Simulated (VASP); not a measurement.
A run of VASP 6.6.1 is set up as follows.

Contents of INCAR:

```
SYSTEM = InAs
PREC = Accurate
ENCUT = 500
EDIFF = 1E-6
ISMEAR = 0
SIGMA = 0.01
LREAL = .False.
LASPH = .True.
NELM = 120
ALGO = Normal
ISIF = 2
LWAVE = .False.
LCHARG = .False.
GGA = PE
NBANDS = 16
GGA_COMPAT = .False.
```

The input KPOINTS:

```
Automatic mesh
0
Gamma
  10 10 10
  0 0 0
```

The input POSCAR:

```
InAs
1.0
    0.0262505277      3.0885779095      3.0623273818
    3.0885779095      0.0262505277      3.0623273818
    3.1148284372      3.1148284372      0.0000000000
In As
1 1
Direct
    0.0014174965      0.0014174965     -0.0014174965
    0.2485825035      0.2485825035      0.2514174965
```

Potentials or basis: VASP PAW PBE potentials, release 64 (In_d, As).

Run with:

```sh
$ cat potpaw_PBE.64/In_d/POTCAR potpaw_PBE.64/As/POTCAR > POTCAR
$ mpirun -np 1 vasp_std > vasp.out
```

Problem. Predict the band gap on the k mesh.

Solution. 0.01 eV.

Problem. Predict the pressure.

Solution. 0.7 GPa.

Stress tensor (GPa, compression positive):
```
 0.61 -0.56  0.00
-0.56  0.61  0.00
 0.00  0.00  0.89
```

Caveat: semilocal functionals underestimate gaps, and a narrow one can read as zero; spin-orbit coupling is left out, which moves the levels of the heavy elements.

Run time: the PBE single point behind this (2 atoms in its input) took 2.6 min of wall time on one MPI rank of Intel Xeon 8259CL. The host was shared, so the time is rough.
